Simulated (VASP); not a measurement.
# Si3N4 in VASP: further runs

Si3N4 is run at these levels: PBE; tasks: single point.

Everything below comes from runs of VASP 6.6.1. Logs are shortened: lines on timing, memory, paths and dates and some standing lists are left out, and cuts for length are marked.

## Step 1: The cell of the first run

The structure is cubic, space group P-43m (No. 215). The conventional cell has a = 4.131 Å, b = 4.131 Å, c = 4.131 Å, α = 90.00°, β = 90.00°, γ = 90.00°. Within 2.3 Å of Si (site symmetry -42m) lie 4 N at 1.77 Å. Within 2.3 Å of N (site symmetry 3m) lie 3 Si at 1.77 Å.

## Step 2: Single point, PBE

The input, INCAR:

```
SYSTEM = Si3N4
  PREC = Accurate
  ENCUT = 520
  EDIFF = 1E-7
  ISMEAR = -1
  SIGMA = 0.05
  LREAL = .FALSE.
  LASPH = .TRUE.
  NELM = 100
  ALGO = Normal
  ISIF = 2
  LWAVE = .FALSE.
  LCHARG = .FALSE.
  GGA = PE
  NBANDS = 25
```

The input, KPOINTS:

```
regular mesh
0
G
  7 7 7
  0 0 0
```

The input, POSCAR:

```
Si3N4
1.0
    4.1307800000      0.0000000000      0.0000000000
    0.0000000000      4.1307800000      0.0000000000
    0.0000000000      0.0000000000      4.1307800000
Si N
3 4
Direct
    0.0000000000      0.0000000000      0.5000000000
    0.5000000000      0.0000000000      0.0000000000
    0.0000000000      0.5000000000      0.0000000000
    0.2395200000      0.2395200000      0.7604800000
    0.7604800000      0.7604800000      0.7604800000
    0.2395200000      0.7604800000      0.2395200000
    0.7604800000      0.2395200000      0.2395200000
```

Potentials or basis: VASP PAW PBE potentials, release 64 (Si, N).

The run is started by

```bash
$ cat potpaw_PBE.64/Si/POTCAR potpaw_PBE.64/N/POTCAR > POTCAR
$ mpirun -np 1 vasp_std > vasp.out
```

OUTCAR:

```text
SYSTEM = Si3N4
   PREC = Accurate
   ENCUT = 520
   EDIFF = 1E-7
   ISMEAR = -1
   LREAL = .FALSE.
   LASPH = .TRUE.
   NELM = 100
   ISIF = 2
   GGA = PE

 ion  position               nearest neighbor table
   1  0.000  0.000  0.500-   4 1.77   5 1.77   6 1.77   7 1.77   2 2.92   3 2.92   2 2.92   3 2.92
                             3 2.92   3 2.92   2 2.92   2 2.92
   2  0.500  0.000  0.000-   4 1.77   5 1.77   6 1.77   7 1.77   1 2.92   3 2.92   1 2.92   3 2.92
                             1 2.92   3 2.92   1 2.92   3 2.92
   3  0.000  0.500  0.000-   4 1.77   5 1.77   6 1.77   7 1.77   1 2.92   2 2.92   1 2.92   1 2.92
                             2 2.92   1 2.92   2 2.92   2 2.92
   4  0.240  0.240  0.760-   1 1.77   2 1.77   3 1.77
   5  0.760  0.760  0.760-   1 1.77   2 1.77   3 1.77
   6  0.240  0.760  0.240-   1 1.77   2 1.77   3 1.77
   7  0.760  0.240  0.240-   1 1.77   2 1.77   3 1.77

  LATTYP: Found a simple cubic cell.
 ALAT       =     4.1307800000

  Lattice vectors:

 A1 = (   4.1307800000,   0.0000000000,   0.0000000000)
 A2 = (   0.0000000000,   4.1307800000,   0.0000000000)
 A3 = (   0.0000000000,   0.0000000000,   4.1307800000)

Analysis of symmetry for initial positions (statically):
=====================================================================
 Subroutine PRICEL returns:
 Original cell was already a primitive cell.

 Routine SETGRP: Setting up the symmetry group for a
 simple cubic supercell.

 Subroutine GETGRP returns: Found 24 space group operations
 (whereof 24 operations were pure point group operations)
 out of a pool of 48 trial point group operations.

The static configuration has the point symmetry T_d .

Analysis of symmetry for dynamics (positions and initial velocities):
=====================================================================
 Subroutine PRICEL returns:
 Original cell was already a primitive cell.

 Routine SETGRP: Setting up the symmetry group for a
 simple cubic supercell.

 Subroutine GETGRP returns: Found 24 space group operations
 (whereof 24 operations were pure point group operations)
 out of a pool of 48 trial point group operations.

The dynamic configuration has the point symmetry T_d .

 Subroutine INISYM returns: Found 24 space group operations
 (whereof 24 operations are pure point group operations),
 and found     1 'primitive' translations

----------------------------------------------------------------------------------------

                                     Primitive cell

  volume of cell :      70.4849

  direct lattice vectors                    reciprocal lattice vectors
     4.130780000  0.000000000  0.000000000     0.242085030  0.000000000  0.000000000
     0.000000000  4.130780000  0.000000000     0.000000000  0.242085030  0.000000000
     0.000000000  0.000000000  4.130780000     0.000000000  0.000000000  0.242085030

  length of vectors
     4.130780000  4.130780000  4.130780000     0.242085030  0.242085030  0.242085030

  position of ions in fractional coordinates (direct lattice)
     0.000000000  0.000000000  0.500000000
     0.500000000  0.000000000  0.000000000
     0.000000000  0.500000000  0.000000000
     0.239520000  0.239520000  0.760480000
     0.760480000  0.760480000  0.760480000
     0.239520000  0.760480000  0.239520000
     0.760480000  0.239520000  0.239520000

  ion indices of the primitive-cell ions
   primitive index   ion index
                 1           1
                 2           2
                 3           3
                 4           4
                 5           5
                 6           6
                 7           7

----------------------------------------------------------------------------------------

 KPOINTS: regular mesh

Automatic generation of k-mesh.
 Grid dimensions read from file:
 generate k-points for:    7    7    7

 Generating k-lattice:

  Cartesian coordinates                     Fractional coordinates (reciprocal lattice)
     0.034583576  0.000000000  0.000000000     0.142857143  0.000000000  0.000000000
     0.000000000  0.034583576  0.000000000     0.000000000  0.142857143  0.000000000
     0.000000000  0.000000000  0.034583576     0.000000000  0.000000000  0.142857143

  Length of vectors
     0.034583576  0.034583576  0.034583576

  Shift w.r.t. Gamma in fractional coordinates (k-lattice)
     0.000000000  0.000000000  0.000000000

 Subroutine IBZKPT returns following result:
 ===========================================

 Found     20 irreducible k-points:

 Following reciprocal coordinates:
            Coordinates               Weight
  0.000000  0.000000  0.000000      1.000000
  0.142857  0.000000  0.000000      6.000000
  0.285714  0.000000  0.000000      6.000000
  0.428571  0.000000  0.000000      6.000000
  0.142857  0.142857  0.000000     12.000000
  0.285714  0.142857  0.000000     24.000000
[... 12 lines left out ...]
  0.428571  0.428571  0.285714     24.000000
  0.428571  0.428571  0.428571      8.000000
   k-points           NKPTS =     20   k-points in BZ     NKDIM =     20   number of bands    NBANDS=     25
   number of dos      NEDOS =    301   number of ions     NIONS =      7
   total plane-waves  NPLWV =  32768
   dimension x,y,z NGX =    32 NGY =   32 NGZ =   32
   dimension x,y,z NGXF=    64 NGYF=   64 NGZF=   64
   ions per type =               3   4
   NGX,Y,Z   is equivalent  to a cutoff of  12.88, 12.88, 12.88 a.u.
   NGXF,Y,Z  is equivalent  to a cutoff of  25.76, 25.76, 25.76 a.u.
 SYSTEM =  Si3N4
   PREC   = accura    normal or accurate (medium, high low for compatibility)
   ISTART =      0    job   : 0-new  1-cont  2-samecut
   ICHARG =      2    charge: 1-file 2-atom 10-const
   ISPIN  =      1    spin polarized calculation?
   LNONCOLLINEAR =      F non collinear calculations
   LSORBIT =      F    spin-orbit coupling
   LASPH  =      T    aspherical Exc in radial PAW
   ENCUT  =  520.0 eV  38.22 Ry    6.18 a.u.   7.68  7.68  7.68*2*pi/ulx,y,z
   NELM   =    100;   NELMIN=  2; NELMDL= -5     # of ELM steps
   EDIFF  = 0.1E-06   stopping-criterion for ELM
   LREAL  =      F    real-space projection
   EDIFFG = 0.1E-05   stopping-criterion for IOM
   NSW    =      0    number of steps for IOM
   IBRION =     -1    ionic relax: 0-MD 1-quasi-New 2-CG
   NFREE  =      0    steps in history (QN), initial steepest desc. (CG)
   ISIF   =      2    stress and relaxation
   ISYM   =      2    0-nonsym 1-usesym 2-fastsym
   POTIM  = 0.5000    time-step for ionic-motion
   TEBEG  =    0.0;   TEEND  =   0.0 temperature during run
   PSTRESS=    0.0 pullay stress
   NELECT =      32.0000    total number of electrons
   NUPDOWN=      -1.0000    fix difference up-down
   EMIN   =  10.00;   EMAX   =-10.00  energy-range for DOS
   EFERMI =   0.00;   METHOD = LEGACY
   ISMEAR =    -1;   SIGMA  =   0.05  broadening in eV -4-tet -1-fermi 0-gaus
   EFERMI_NEDOS =   21; number of points for ismear=-14 and -15
   IALGO  =     38    algorithm
   IMIX   =      4    mixing-type and parameters
     AMIX     =   0.40;   BMIX     =  1.00
     AMIX_MAG =   1.60;   BMIX_MAG =  1.00
  volume/ion in A,a.u.               =      10.07        67.95
  Fermi-wavevector in a.u.,A,eV,Ry     =   1.258228  2.377707 21.539904  1.583138
  Thomas-Fermi vector in A             =   2.391848
   LORBIT       =      0    0 simple, 1 ext, 2 COOP (PROOUT), +10 PAW based schemes
   GGA     = PE    functional components
   LHFCALC =     F    Hartree Fock is set to
   AEXX    =    0.0000 exact exchange contribution
   IVDW    =     0    specifies the selected vdW correction
   LEPSILON=     F    determine dielectric tensor
   LRPA    =     F    only Hartree local field effects (RPA)
 non-spin polarized calculation
  energy-cutoff  :      520.00
  volume of cell :       70.48
 maximum number of plane-waves:      1916
 NGX is ok and might be reduce to    32
   NGX = 15   NGY = 15   NGZ = 15

 number of electron      32.0000000 magnetization

 Free energy of the ion-electron system (eV)
  ---------------------------------------------------
  ext. energy  EPLUGINS =         0.00000000
  ---------------------------------------------------
  free energy    TOTEN  =       -55.55213442 eV

  energy without entropy =      -55.55213442  energy(sigma->0) =      -55.55213442

 E-fermi :   7.9191     XC(G=0): -11.1442

 val. band max:        6.8075516255   @ k =   0.4286   0.4286   0.4286
 cond. band min:       9.5456796640   @ k =   0.0000   0.0000   0.0000
 fundamental gap:      2.7381280384
 Fermi energy:         7.9191452557

 k-point     1 :       0.0000    0.0000    0.0000
  band No.  band energies     occupation
      1     -11.1626      2.00000
      2      -7.2943      2.00000
      3      -7.2943      2.00000
      4      -7.2943      2.00000
      5      -1.7999      2.00000
      6      -1.7999      2.00000
[... 17 lines left out ...]
     24      18.2696      0.00000
     25      18.2696      0.00000

 k-point     2 :       0.1429    0.0000    0.0000
  band No.  band energies     occupation
      1     -11.0496      2.00000
      2      -7.5942      2.00000
      3      -7.2773      2.00000
      4      -7.2773      2.00000
      5      -1.7053      2.00000
      6      -1.4690      2.00000
[... 17 lines left out ...]
     24      17.9859      0.00000
     25      18.3451      0.00000

 k-point     3 :       0.2857    0.0000    0.0000
  band No.  band energies     occupation
      1     -10.7290      2.00000
      2      -8.2760      2.00000
      3      -7.2385      2.00000
      4      -7.2385      2.00000
      5      -1.4551      2.00000
      6      -0.6707      2.00000
[... 440 lines left out ...]
 k-point    19 :       0.4286    0.4286    0.2857
  band No.  band energies     occupation
      1      -9.1278      2.00000
      2      -8.4414      2.00000
      3      -8.3478      2.00000
      4      -7.8020      2.00000
      5      -1.7497      2.00000
      6      -1.6024      2.00000
[... 17 lines left out ...]
     24      16.2690      0.00000
     25      17.1419      0.00000

 k-point    20 :       0.4286    0.4286    0.4286
  band No.  band energies     occupation
      1      -8.7772      2.00000
      2      -8.3647      2.00000
      3      -8.3647      2.00000
      4      -8.0483      2.00000
      5      -2.0217      2.00000
      6      -2.0217      2.00000
[... 17 lines left out ...]
     24      16.7416      0.00000
     25      16.9067      0.00000

------------------------ aborting loop because EDIFF is reached ----------------------------------------

  FORCE on cell =-STRESS in cart. coord.  units (eV):
  Direction    XX          YY          ZZ          XY          YZ          ZX
  --------------------------------------------------------------------------------------
  -------------------------------------------------------------------------------------
  Total       -0.0959975     -0.0959975     -0.0959975      0.0000000      0.0000000      0.0000000
  in kB       -2.1820989     -2.1820989     -2.1820989      0.0000000      0.0000000      0.0000000
  external PRESSURE =      -2.1820989 kB  Pullay stress =       0.0000000 kB

 VOLUME and BASIS-vectors are now :
 -----------------------------------------------------------------------------
  energy-cutoff  :      520.00
  volume of cell :       70.48
      direct lattice vectors                 reciprocal lattice vectors
     4.130780000  0.000000000  0.000000000     0.242085030  0.000000000  0.000000000
     0.000000000  4.130780000  0.000000000     0.000000000  0.242085030  0.000000000
     0.000000000  0.000000000  4.130780000     0.000000000  0.000000000  0.242085030

 POSITION                                       TOTAL-FORCE (eV/Angst)
 -----------------------------------------------------------------------------------
      0.00000      0.00000      2.06539        -0.000000     -0.000000      0.000000
      2.06539      0.00000      0.00000        -0.000000     -0.000000      0.000000
      0.00000      2.06539      0.00000         0.000000     -0.000000      0.000000
      0.98940      0.98940      3.14138        -0.010024     -0.010024      0.010024
      3.14138      3.14138      3.14138         0.010024      0.010024      0.010024
      0.98940      3.14138      0.98940        -0.010024      0.010024     -0.010024
      3.14138      0.98940      0.98940         0.010024     -0.010024     -0.010024
 -----------------------------------------------------------------------------------
    total drift:                                0.000000      0.000000      0.000000

  FREE ENERGIE OF THE ION-ELECTRON SYSTEM (eV)
  ---------------------------------------------------
  free  energy   TOTEN  =       -55.5521344170 eV

  energy  without entropy=      -55.5521344170  energy(sigma->0) =      -55.55213442
```

Wall time 60 s (1 thread of AMD EPYC 7R13, shared host); peak memory 0.14 GiB.

What came out:

| Quantity | Value |
| --- | --- |
| Free energy | -55.5521 eV |
| Pressure | -0.2 GPa |
| Largest force | 0.017 eV/Å |
| Band gap on the k mesh | 2.74 eV, indirect (least direct gap 2.92 eV) |

Forces in eV/Å, atoms in the order of the input:
```
Si   0.000  0.000  0.000
Si   0.000  0.000  0.000
Si   0.000  0.000  0.000
N   -0.010 -0.010  0.010
N    0.010  0.010  0.010
N   -0.010  0.010 -0.010
N    0.010 -0.010 -0.010
```

## Step 3: Single point, PBE (atoms moved at random)

The input, INCAR:

```
SYSTEM = Si3N4
PREC = Accurate
ENCUT = 520
EDIFF = 1E-6
ISMEAR = -1
SIGMA = 0.05
LREAL = .False.
LASPH = .True.
NELM = 60
ALGO = Normal
ISIF = 2
LWAVE = .False.
LCHARG = .False.
GGA = PE
NBANDS = 25
```

The input, KPOINTS:

```
regular mesh
0
Gamma
  7 7 7
  0 0 0
```

The input, POSCAR:

```
Si3N4
1.0
    4.1307800000      0.0000000000      0.0000000000
    0.0000000000      4.1307800000      0.0000000000
    0.0000000000      0.0000000000      4.1307800000
Si N
3 4
Direct
   -0.0095030000     -0.0095230000      0.4986150000
    0.5028960000      0.0007570000      0.0078390000
    0.0129740000      0.4992300000     -0.0091000000
    0.2408940000      0.2460270000      0.7665470000
    0.7642810000      0.7659670000      0.7600870000
    0.2280140000      0.7634170000      0.2313810000
    0.7546640000      0.2391350000      0.2298170000
```

Potentials or basis: VASP PAW PBE potentials, release 64 (Si, N).

The run is started by

```bash
$ cat potpaw_PBE.64/Si/POTCAR potpaw_PBE.64/N/POTCAR > POTCAR
$ mpirun -np 1 vasp_std > vasp.out
```

It took 7.5 min on 1 thread of AMD EPYC 7R13, shared host; peak memory 0.3 GiB.

It converged, with:

```yaml
Free_energy: -55.3120 eV
Pressure: 2.7 GPa
Largest_force: 2.084 eV/Å
Band_gap_on_the_k_mesh: 2.61 eV, indirect (least direct gap 2.85 eV)
```

Forces on the atoms (eV/Å):
```
Si   0.666  1.717 -0.244
Si  -0.700 -0.030 -1.113
Si  -1.818  0.043  0.600
N    0.435 -1.507 -1.372
N   -0.596 -0.790  0.408
N    0.901  0.109  0.638
N    1.111  0.459  1.083
```

Stress tensor (GPa, compression positive):
```
 2.45  0.61 -1.37
 0.61  2.47  2.91
-1.37  2.91  3.27
```

Levels at points of the mesh, in eV from the valence-band top:
```tsv
k point	band 12	band 13	band 14	band 15	band 16	band 17	band 18	band 19	band 20	band 21
(0.00, 0.00, 0.00)	-3.54	-3.31	-0.33	-0.27	-0.24	2.61	2.68	2.92	4.14	6.66
```

Caveat: the cell differs from its parent crystal (atoms moved at random); forces of over 1 eV/Å act on the atoms, so gaps and moduli don't describe the material at rest.

(Part 1 of 2 ends here.)
